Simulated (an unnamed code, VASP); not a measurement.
Mg5SiN2 in VASP and in the unnamed code

The input INCAR:

```
SYSTEM = Mg5SiN2
ALGO = Normal
EDIFF = 1E-6
ENCUT = 600
GGA = PE
GGA_COMPAT = .FALSE.
ISIF = 2
ISMEAR = 0
ISPIN = 2
LASPH = .TRUE.
LCHARG = .FALSE.
LORBIT = 11
LREAL = .FALSE.
LWAVE = .FALSE.
MAGMOM = 0 0 0 0 0 0 1 1
NBANDS = 26
NELM = 200
PREC = Accurate
SIGMA = 0.1
```

The input KPOINTS:

```
k-points
0
G
  6 6 6
  0 0 0
```

Contents of POSCAR:

```
Mg5SiN2
1.0
   -1.9723360015      1.9723360015      8.4475078144
    1.9723360015     -1.9723360015      8.4475078144
    1.9723360015      1.9723360015     -8.4475078144
Mg Si N
5 1 2
Direct
    0.4114389293      0.9114389293      0.5000000000
    0.8706912573      0.3706912573      0.5000000000
    0.0885610707      0.5885610707      0.5000000000
    0.6293087427      0.1293087427      0.5000000000
    0.2500000000      0.7500000000      0.5000000000
    0.0000000000      0.0000000000      0.0000000000
    0.3299928463      0.3299928463      0.0000000000
    0.6700071537      0.6700071537      0.0000000000
```

Input for the unnamed code:

```yaml
crystal:
  lattice:
    - [-1.9723360015, 1.9723360015, 8.4475078144]
    - [1.9723360015, -1.9723360015, 8.4475078144]
    - [1.9723360015, 1.9723360015, -8.4475078144]
  atoms:
    - { symbol: Mg, position: [0.4114389293, 0.9114389293, 0.5] }
    - { symbol: Mg, position: [0.8706912573, 0.3706912573, 0.5] }
    - { symbol: Mg, position: [0.0885610707, 0.5885610707, 0.5] }
    - { symbol: Mg, position: [0.6293087427, 0.1293087427, 0.5] }
    - { symbol: Mg, position: [0.25, 0.75, 0.5] }
    - { symbol: Si, position: [0.0, 0.0, 0.0] }
    - { symbol: "N", position: [0.3299928463, 0.3299928463, 0.0], spin: 1.0 }
    - { symbol: "N", position: [0.6700071537, 0.6700071537, 0.0], spin: 1.0 }
basis:
  ecutwfc: 420
kpoints:
  mp_grid: { grid: [6, 6, 6] }
hamiltonian:
  xc: pbe
scf:
  occupations: { method: gaussian, width: 0.1 }
  lower_state_search: "off"
output:
  forces: true
  stress: true
  eigenvalues: true
  populations: true
magnetization:
  spin_polarized: true
```

Change from the starting cell: built by hand: vacancy-ordered antifluorite, (001) Si-N-N layers (I-4m2, No. 119).

Alike in both runs: task single point; functional PBE; k mesh 6 × 6 × 6; occupations gaussian, width 0.1 eV; collinear spin.

```csv
,VASP,unnamed code
version,VASP 6.6.1,unnamed code
potentials or method,"VASP PAW PBE potentials, release 64 (Mg, Si, N)","scalar-relativistic, plane waves, PAW"
plane-wave cutoff (eV),600,420
valence electrons in the cell,24,64
```

The unnamed code gave:

| Item | Value |
| --- | --- |
| gap on the k mesh at the Fermi level (eV) | none |
| pressure (GPa) | -0.3 |
| traceless stress, the component that is largest in VASP (GPa) | 0.25 |
| rms of the force components (eV/Å) | 0.009 |
| net moment per atom (μB) | 0.00 |

Q: Which values does VASP return?

A: gap on the k mesh at the Fermi level (eV): none; pressure (GPa): -0.5; traceless stress, the component that is largest in VASP (GPa): 0.29; rms of the force components (eV/Å): 0.009; net moment per atom (μB): 0.00.

Atom by atom the forces differ by 0.004 eV/Å (rms over components). A gap of «none» marks a metal or a gap that the smearing closes. VASP's potentials hold 24 valence electrons a cell and the unnamed code's 64, so a difference there can come from the potentials and not from the codes. The unnamed code's warnings: seeded moment not kept.

The k mesh is coarse, so the values compare programs but aren't converged.

Cost of the runs:

|  | VASP | unnamed code |
| --- | --- | --- |
| wall time | not given | 47 s |
| run on | 1 core | 1 thread |
| processor | virtual AMD Turin | Intel Xeon Platinum 8259CL (Skylake/Cascade Lake) |
| launch command | `mpirun -np 1 vasp_std > vasp.out` | `dft run input.yaml --threads 1 --pin off --max-ram 2560MiB --backend cpu --events-out ev --progress --plain --runs-dir out` |

Each run was timed once on a shared host, so it is rough. A time includes anything else that the run computed. The unnamed code was a development build.
